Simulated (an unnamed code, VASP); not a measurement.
HgTe: VASP beside the unnamed code

POSCAR

```
HgTe
1.0
    0.0000000000      3.3220494652      3.2379927024
    3.3220494652      0.0000000000      3.2379927024
    3.3220494652      3.3220494652      0.0000000000
Hg Te
1 1
Direct
    0.0000000000      0.0000000000      0.0000000000
    0.2500000000      0.2500000000      0.2500000000
```

INCAR.step1

```
SYSTEM = HgTe
PREC = Accurate
ENCUT = 520
EDIFF = 1E-5
ISMEAR = -1
SIGMA = 0.02
LREAL = .FALSE.
LASPH = .TRUE.
NELM = 80
ALGO = Normal
ISIF = 2
LWAVE = .TRUE.
LCHARG = .FALSE.
NBANDS = 16
GGA = PE
```

INCAR.step2

```
SYSTEM = HgTe
PREC = Accurate
ENCUT = 520
EDIFF = 1E-7
ISMEAR = -1
SIGMA = 0.02
LREAL = .FALSE.
LASPH = .TRUE.
NELM = 80
ALGO = Normal
ISIF = 2
LWAVE = .FALSE.
LCHARG = .FALSE.
GGA = PE
LHFCALC = .TRUE.
HFSCREEN = 0.2079
PRECFOCK = Normal
NBANDS = 16
ISTART = 1
```

The input KPOINTS:

```
regular mesh
0
G
  4 4 4
  0 0 0
```

Input for the unnamed code:

```yaml
crystal:
  lattice:
    - [0.0, 3.3220494652, 3.2379927024]
    - [3.3220494652, 0.0, 3.2379927024]
    - [3.3220494652, 3.3220494652, 0.0]
  atoms:
    - { symbol: Hg, position: [0.0, 0.0, 0.0] }
    - { symbol: Te, position: [0.25, 0.25, 0.25] }
kpoints:
  mp_grid: { grid: [4, 4, 4] }
  band_path:
    path:
      - [0.0, 0.0, 0.0]
      - [-0.5, -0.5, 0.0]
      - [-0.375, -0.375, 0.25]
      - [-0.375, 0.0, 0.375]
      - [0.0, 0.0, 0.5]
      - [-0.5, -0.25, 0.25]
      - [-0.020833, 0.0, -0.020833]
    npoints: 1
hamiltonian:
  xc: hse06
scf:
  occupations: { method: fermi_dirac, width: 0.02 }
  n_extra_bands: 4
output:
  forces: true
  stress: true
  eigenvalues: true
```

Change from the starting cell: epitaxial_xy strain +1.0%.

Alike in both runs: task single point; functional HSE06; k mesh 4 × 4 × 4; occupations fermi-dirac, width 0.02 eV; no spin polarisation.

```csv
,VASP,unnamed code
version,VASP 6.6.1,unnamed code
potentials or method,"VASP PAW PBE potentials, release 64 (Hg, Te)","plane waves, PAW"
plane-wave cutoff (eV),520,420
valence electrons in the cell,18,36
```

|  | VASP | unnamed code | unnamed code less VASP |
| --- | --- | --- | --- |
| pressure (GPa) | -0.1 | 0.0 | +0.06 |
| traceless stress, the component that is largest in VASP (GPa) | 0.17 | 0.16 | -0.002 |

VASP's potentials hold 18 valence electrons a cell and the unnamed code's 36, so a difference there can come from the potentials and not from the codes. The unnamed code's warnings: stress exchange threshold loose, stress scf threshold loose.

Spin-orbit coupling is off throughout.

Run times:

- unnamed code: 11 s of wall time on 1 NVIDIA H100 GPU, with 2 threads of an AMD EPYC 7R13 (Zen 3).

Each run was timed once on a shared host, so it is rough. A time includes anything else that the run computed. The unnamed code was a development build.
